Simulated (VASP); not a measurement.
# Pr2F (P6/mmm) in VASP: a series of runs

Runs on Pr2F. Level: PBE. Tasks: single point, relaxation of cell and atoms.

All numbers are computed with VASP 6.6.1; they aren't measurements. Logs are shortened: lines on timing, memory, paths and dates and some standing lists are left out, and cuts for length are marked.

### 1 The cell of the first run

It takes space group P6/mmm (No. 191, hexagonal). Conventional cell: a = 3.356 Å, b = 3.356 Å, c = 6.952 Å, α = 90.00°, β = 90.00°, γ = 120.00°. Pr (site symmetry 6mm) has 1 F at 1.78 Å within 2.4 Å. Within 2.4 Å of F (site symmetry 6/mmm) lie 2 Pr at 1.78 Å.

The cell was generated, and may not be a known phase.

### 2 Single point, PBE

INCAR reads:

```
  ALGO = Normal
  EDIFF = 1E-6
  ENCUT = 600
  GGA = PE
  GGA_COMPAT = F
  ISIF = 2
  ISMEAR = 0
  LASPH = T
  LCHARG = T
  LELF = T
  LMAXMIX = 6
  LREAL = F
  LVHAR = T
  LWAVE = F
  NBANDS = 22
  NELM = 200
  PREC = Accurate
  SIGMA = 0.1
```

KPOINTS reads:

```
k-points
0
Gamma
  6 6 4
```

POSCAR reads:

```
Pr2F
1.0
    3.3555371300      0.0000000000      0.0000000000
   -1.6777685600      2.9059803900      0.0000000000
    0.0000000000      0.0000000000      6.9516222300
Pr F
2 1
Direct
    0.0000000000      0.0000000000      0.7565577200
    0.0000000000      0.0000000000      0.2434422800
    0.0000000000      0.0000000000      0.5000000000
```

Potentials or basis: VASP PAW PBE potentials, release 64 (Pr_3, F), 4f in core.

Command:

```console
cat potpaw_PBE.64/Pr_3/POTCAR potpaw_PBE.64/F/POTCAR > POTCAR
mpirun -np 1 vasp_std > vasp.out
```

OUTCAR:

```text
EDIFF = 1E-6
   ENCUT = 600
   GGA = PE
   ISIF = 2
   ISMEAR = 0
   LASPH = T
   LREAL = F
   NELM = 200
   PREC = Accurate

 ion  position               nearest neighbor table
   1  0.000  0.000  0.757-   3 1.78   2 3.38   2 3.57
   2  0.000  0.000  0.243-   3 1.78   1 3.38   1 3.57
   3  0.000  0.000  0.500-   1 1.78   2 1.78

  LATTYP: Found a hexagonal cell.
 ALAT       =     3.3555371300
 C/A-ratio  =     2.0716868748

  Lattice vectors:

 A1 = (   3.3555371300,   0.0000000000,   0.0000000000)
 A2 = (  -1.6777685600,   2.9059803900,   0.0000000000)
 A3 = (   0.0000000000,   0.0000000000,   6.9516222300)

Analysis of symmetry for initial positions (statically):
=====================================================================
 Subroutine PRICEL returns:
 Original cell was already a primitive cell.

 Routine SETGRP: Setting up the symmetry group for a
 hexagonal supercell.

 Subroutine GETGRP returns: Found 24 space group operations
 (whereof 24 operations were pure point group operations)
 out of a pool of 24 trial point group operations.

The static configuration has the point symmetry D_6h.

Analysis of symmetry for dynamics (positions and initial velocities):
=====================================================================
 Subroutine PRICEL returns:
 Original cell was already a primitive cell.

 Routine SETGRP: Setting up the symmetry group for a
 hexagonal supercell.

 Subroutine GETGRP returns: Found 24 space group operations
 (whereof 24 operations were pure point group operations)
 out of a pool of 24 trial point group operations.

The dynamic configuration has the point symmetry D_6h.

 Subroutine INISYM returns: Found 24 space group operations
 (whereof 24 operations are pure point group operations),
 and found     1 'primitive' translations

----------------------------------------------------------------------------------------

                                     Primitive cell

  volume of cell :      67.7861

  direct lattice vectors                    reciprocal lattice vectors
     3.355537130  0.000000000  0.000000000     0.298014881  0.172058972  0.000000000
    -1.677768560  2.905980390  0.000000000     0.000000000  0.344117945  0.000000000
     0.000000000  0.000000000  6.951622230     0.000000000  0.000000000  0.143851315

  length of vectors
     3.355537130  3.355537121  6.951622230     0.344117944  0.344117945  0.143851315

  position of ions in fractional coordinates (direct lattice)
     0.000000000  0.000000000  0.756557720
     0.000000000  0.000000000  0.243442280
     0.000000000  0.000000000  0.500000000

  ion indices of the primitive-cell ions
   primitive index   ion index
                 1           1
                 2           2
                 3           3

----------------------------------------------------------------------------------------

 KPOINTS: k-points

Automatic generation of k-mesh.
 Grid dimensions read from file:
 generate k-points for:    6    6    4

 Generating k-lattice:

  Cartesian coordinates                     Fractional coordinates (reciprocal lattice)
     0.049669147  0.028676495  0.000000000     0.166666667  0.000000000  0.000000000
     0.000000000  0.057352991  0.000000000     0.000000000  0.166666667  0.000000000
     0.000000000  0.000000000  0.035962829     0.000000000  0.000000000  0.250000000

  Length of vectors
     0.057352991  0.057352991  0.035962829

  Shift w.r.t. Gamma in fractional coordinates (k-lattice)
     0.000000000  0.000000000  0.000000000

 Subroutine IBZKPT returns following result:
 ===========================================

 Found     21 irreducible k-points:

 Following reciprocal coordinates:
            Coordinates               Weight
  0.000000  0.000000  0.000000      1.000000
  0.166667  0.000000  0.000000      6.000000
  0.333333  0.000000  0.000000      6.000000
  0.500000  0.000000  0.000000      3.000000
  0.166667  0.166667  0.000000      6.000000
  0.333333  0.166667  0.000000     12.000000
[... 13 lines left out ...]
  0.333333  0.166667  0.500000     12.000000
  0.333333  0.333333  0.500000      2.000000
   k-points           NKPTS =     21   k-points in BZ     NKDIM =     21   number of bands    NBANDS=     22
   number of dos      NEDOS =    301   number of ions     NIONS =      3
   total plane-waves  NPLWV =  43904
   dimension x,y,z NGX =    28 NGY =   28 NGZ =   56
   dimension x,y,z NGXF=    56 NGYF=   56 NGZF=  112
   ions per type =               2   1
   NGX,Y,Z   is equivalent  to a cutoff of  13.87, 13.87, 13.39 a.u.
   NGXF,Y,Z  is equivalent  to a cutoff of  27.74, 27.74, 26.78 a.u.
 SYSTEM =  unknown system
   PREC   = accura    normal or accurate (medium, high low for compatibility)
   ISTART =      0    job   : 0-new  1-cont  2-samecut
   ICHARG =      2    charge: 1-file 2-atom 10-const
   ISPIN  =      1    spin polarized calculation?
   LNONCOLLINEAR =      F non collinear calculations
   LSORBIT =      F    spin-orbit coupling
   LASPH  =      T    aspherical Exc in radial PAW
   ENCUT  =  600.0 eV  44.10 Ry    6.64 a.u.   6.70  6.70 13.88*2*pi/ulx,y,z
   NELM   =    200;   NELMIN=  2; NELMDL= -5     # of ELM steps
   EDIFF  = 0.1E-05   stopping-criterion for ELM
   LREAL  =      F    real-space projection
   EDIFFG = 0.1E-04   stopping-criterion for IOM
   NSW    =      0    number of steps for IOM
   IBRION =     -1    ionic relax: 0-MD 1-quasi-New 2-CG
   NFREE  =      0    steps in history (QN), initial steepest desc. (CG)
   ISIF   =      2    stress and relaxation
   ISYM   =      2    0-nonsym 1-usesym 2-fastsym
   POTIM  = 0.5000    time-step for ionic-motion
   TEBEG  =    0.0;   TEEND  =   0.0 temperature during run
   PSTRESS=    0.0 pullay stress
   NELECT =      29.0000    total number of electrons
   NUPDOWN=      -1.0000    fix difference up-down
   EMIN   =  10.00;   EMAX   =-10.00  energy-range for DOS
   EFERMI =   0.00;   METHOD = LEGACY
   ISMEAR =     0;   SIGMA  =   0.10  broadening in eV -4-tet -1-fermi 0-gaus
   EFERMI_NEDOS =   21; number of points for ismear=-14 and -15
   IALGO  =     38    algorithm
   IMIX   =      4    mixing-type and parameters
     AMIX     =   0.40;   BMIX     =  1.00
     AMIX_MAG =   1.60;   BMIX_MAG =  1.00
  volume/ion in A,a.u.               =      22.60       152.48
  Fermi-wavevector in a.u.,A,eV,Ry     =   1.233561  2.331092 20.703605  1.521672
  Thomas-Fermi vector in A             =   2.368286
   LORBIT       =      0    0 simple, 1 ext, 2 COOP (PROOUT), +10 PAW based schemes
   GGA     = PE    functional components
   LHFCALC =     F    Hartree Fock is set to
   AEXX    =    0.0000 exact exchange contribution
   IVDW    =     0    specifies the selected vdW correction
   LEPSILON=     F    determine dielectric tensor
   LRPA    =     F    only Hartree local field effects (RPA)
 non-spin polarized calculation
 Gauss-broadening in eV      SIGMA  =   0.10
  energy-cutoff  :      600.00
  volume of cell :       67.79
 maximum number of plane-waves:      2284
 NGX is ok and might be reduce to    28
   NGX = 13   NGY = 13   NGZ = 27

 number of electron      28.9999992 magnetization

 Free energy of the ion-electron system (eV)
  ---------------------------------------------------
  ext. energy  EPLUGINS =         0.00000000
  ---------------------------------------------------
  free energy    TOTEN  =        -9.41687699 eV

  energy without entropy =       -9.40327792  energy(sigma->0) =       -9.41007745

 E-fermi :   4.8349     XC(G=0): -10.2754

 val. band max:        4.8256329708   @ k =   0.1667   0.1667   0.2500
 cond. band min:       4.8553274742   @ k =   0.1667   0.1667   0.0000
 fundamental gap:      0.0296945034
 Fermi energy:         4.8348923391

 k-point     1 :       0.0000    0.0000    0.0000
  band No.  band energies     occupation
      1     -32.4249      2.00000
      2     -31.7146      2.00000
      3     -25.3274      2.00000
      4     -16.0329      2.00000
      5     -12.7106      2.00000
      6     -12.7106      2.00000
[... 14 lines left out ...]
     21      10.5532      0.00000
     22      10.5784      0.00000

 k-point     2 :       0.1667    0.0000    0.0000
  band No.  band energies     occupation
      1     -32.3657      2.00000
      2     -31.6498      2.00000
      3     -25.2959      2.00000
      4     -15.9874      2.00000
      5     -13.2469      2.00000
      6     -12.9022      2.00000
[... 14 lines left out ...]
     21       8.7943      0.00000
     22      10.1111      0.00000

 k-point     3 :       0.3333    0.0000    0.0000
  band No.  band energies     occupation
      1     -32.2443      2.00000
      2     -31.5168      2.00000
      3     -25.2307      2.00000
      4     -15.8929      2.00000
      5     -14.1921      2.00000
      6     -13.8266      2.00000
[... 14 lines left out ...]
     21       9.7375      0.00000
     22       9.9924      0.00000

 k-point     4 :       0.5000    0.0000    0.0000
  band No.  band energies     occupation
      1     -32.1821      2.00000
      2     -31.4484      2.00000
      3     -25.1971      2.00000
      4     -15.8427      2.00000
      5     -14.6188      2.00000
      6     -14.2476      2.00000
[... 14 lines left out ...]
     21      10.3271      0.00000
     22      11.8039      0.00000

 k-point     5 :       0.1667    0.1667    0.0000
  band No.  band energies     occupation
      1     -32.2751      2.00000
      2     -31.5506      2.00000
      3     -25.2473      2.00000
      4     -15.9172      2.00000
      5     -13.8751      2.00000
      6     -13.5158      2.00000
[... 14 lines left out ...]
     21       9.4729      0.00000
     22       9.5008      0.00000

 k-point     6 :       0.3333    0.1667    0.0000
  band No.  band energies     occupation
      1     -32.1823      2.00000
      2     -31.4486      2.00000
      3     -25.1972      2.00000
      4     -15.8434      2.00000
      5     -14.3975      2.00000
      6     -14.0305      2.00000
[... 14 lines left out ...]
     21       8.7531      0.00000
     22      11.8600      0.00000

 k-point     7 :       0.3333    0.3333    0.0000
  band No.  band energies     occupation
      1     -32.1511      2.00000
      2     -31.4142      2.00000
      3     -25.1803      2.00000
      4     -15.8184      2.00000
      5     -14.0841      2.00000
      6     -14.0841      2.00000
[... 249 lines left out ...]
      6     -13.9124      2.00000
[... 14 lines left out ...]
     21      10.1529      0.00000
     22      10.2660      0.00000

 k-point    18 :       0.5000    0.0000    0.5000
  band No.  band energies     occupation
      1     -32.1450      2.00000
      2     -31.4998      2.00000
      3     -25.1440      2.00000
      4     -16.1765      2.00000
      5     -14.5353      2.00000
      6     -14.3424      2.00000
[... 14 lines left out ...]
     21      10.9939      0.00000
     22      11.2240      0.00000

 k-point    19 :       0.1667    0.1667    0.5000
  band No.  band energies     occupation
      1     -32.2367      2.00000
      2     -31.6035      2.00000
      3     -25.1925      2.00000
      4     -16.2684      2.00000
      5     -13.8050      2.00000
      6     -13.5946      2.00000
[... 14 lines left out ...]
     21      10.1456      0.00000
     22      10.3127      0.00000

 k-point    20 :       0.3333    0.1667    0.5000
  band No.  band energies     occupation
      1     -32.1452      2.00000
      2     -31.5001      2.00000
      3     -25.1441      2.00000
      4     -16.1775      2.00000
      5     -14.3180      2.00000
      6     -14.1205      2.00000
[... 14 lines left out ...]
     21      10.3581      0.00000
     22      13.0125      0.00000

 k-point    21 :       0.3333    0.3333    0.5000
  band No.  band energies     occupation
      1     -32.1144      2.00000
      2     -31.4652      2.00000
      3     -25.1278      2.00000
      4     -16.1468      2.00000
      5     -14.0107      2.00000
      6     -14.0107      2.00000
[... 14 lines left out ...]
     21      10.6794      0.00000
     22      12.0576      0.00000

------------------------ aborting loop because EDIFF is reached ----------------------------------------

  FORCE on cell =-STRESS in cart. coord.  units (eV):
  Direction    XX          YY          ZZ          XY          YZ          ZX
  --------------------------------------------------------------------------------------
  -------------------------------------------------------------------------------------
  Total        5.6506768      5.6506768     57.3337000      0.0000000     -0.0000000      0.0000000
  in kB      133.5580772    133.5580765   1355.1259455      0.0000002     -0.0000000      0.0000000
  external PRESSURE =     540.7473664 kB  Pullay stress =       0.0000000 kB

 VOLUME and BASIS-vectors are now :
 -----------------------------------------------------------------------------
  energy-cutoff  :      600.00
  volume of cell :       67.79
      direct lattice vectors                 reciprocal lattice vectors
     3.355537130  0.000000000  0.000000000     0.298014881  0.172058972  0.000000000
    -1.677768560  2.905980390  0.000000000     0.000000000  0.344117945  0.000000000
     0.000000000  0.000000000  6.951622230     0.000000000  0.000000000  0.143851315

 POSITION                                       TOTAL-FORCE (eV/Angst)
 -----------------------------------------------------------------------------------
      0.00000      0.00000      5.25930        -0.000000     -0.000000     16.316874
      0.00000      0.00000      1.69232         0.000000      0.000000    -16.316874
      0.00000      0.00000      3.47581         0.000000     -0.000000      0.000000
 -----------------------------------------------------------------------------------
    total drift:                               -0.000000     -0.000000      0.000000

  FREE ENERGIE OF THE ION-ELECTRON SYSTEM (eV)
  ---------------------------------------------------
  free  energy   TOTEN  =        -9.4168769893 eV

  energy  without entropy=       -9.4032779162  energy(sigma->0) =       -9.41007745
```

Run time: 29 s. Hardware: 1 thread of Intel Xeon Platinum 8488C (Sapphire Rapids), shared host; peak memory 0.21 GiB.

What came out:

- Free energy: -9.4169 eV
- Pressure: 54.1 GPa
- Largest force: 16.317 eV/Å
- Band gap on the k mesh: zero (an odd number of electrons rules out a gap without spin polarisation)

Forces in eV/Å, atoms in the order of the input:
```
Pr    0.000   0.000  16.317
Pr    0.000   0.000 -16.317
F     0.000   0.000   0.000
```

Levels at points of the mesh, in eV from the Fermi level:
```tsv
k point	band 10	band 11	band 12	band 13	band 14	band 15	band 16	band 17	band 18	band 19
(0.00, 0.00, 0.00)	-10.14	-10.14	-7.82	-3.47	-1.07	0.42	1.62	1.62	2.20	2.20
(0.50, 0.00, 0.00)	-10.99	-10.31	-7.48	-2.21	-1.12	-0.48	1.42	3.43	3.50	4.29
(0.00, 0.00, 0.50)	-10.12	-10.12	-8.73	-3.01	-2.48	1.86	1.86	1.92	1.92	2.78
(0.50, 0.00, 0.50)	-10.92	-10.29	-8.28	-1.85	-1.67	-1.26	1.83	3.14	5.07	5.32
```

Caveat: the k points lie up to 0.36 Å⁻¹ apart, too coarse for converged energies and pressures of a metal; spin-orbit coupling is left out, which moves the levels of the heavy elements; the 4f electrons are frozen in the core, so they carry no moment and show no levels; the run has no spin polarisation; forces of over 1 eV/Å act on the atoms, so gaps and moduli don't describe the material at rest.

(Part 1 of 3 ends here.)

The gap in the log of VASP goes by the Fermi energy; the results here count the filled bands.